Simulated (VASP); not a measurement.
A run of VASP 6.6.1 is set up as follows.

INCAR

```
PREC = Accurate ; ENCUT = 690
EDIFF = 1E-6 ; ISMEAR = -1
SIGMA = 0.1 ; LREAL = F
LASPH = T ; NELM = 120
ALGO = Normal ; ISIF = 2
LWAVE = F ; LCHARG = T
GGA = RE ; LELF = T
LVHAR = T ; NBANDS = 31
GGA_COMPAT = F
```

Contents of KPOINTS:

```
Automatic mesh
0
Gamma
  11 11 14
```

File POSCAR:

```
Fe
1.0
    3.7168795228      0.0000000000      0.0000000000
   -1.8584397614      3.2189120896      0.0000000000
    0.0000000000      0.0000000000      2.3361906625
Fe
3
Direct
    0.0000000000      0.0000000000      0.0000000000
    0.3333333333      0.6666666667      0.5000000000
    0.6666666667      0.3333333333      0.5000000000
```

Potentials or basis: VASP PAW PBE potentials, release 64 (Fe_sv).

Command:

```sh
$ cat potpaw_PBE.64/Fe_sv/POTCAR > POTCAR
$ mpirun -np 1 vasp_std > vasp.out
```

(1) What does it give for the band gap on the k mesh?

(2) Estimate the pressure.

Answers

(1) zero (bands 24 and 25 overlap by 1.77 eV).

(2) 42.6 GPa.

Caveat: the cell stands under pressure; the PAW data sets were made with another functional, which shifts forces and pressure a little; the run has no spin polarisation.

The revPBE single point behind this (3 atoms in its input) took 83 s of wall time on one MPI rank of Intel Xeon Platinum 8375C (Ice Lake). The host was shared with other jobs.
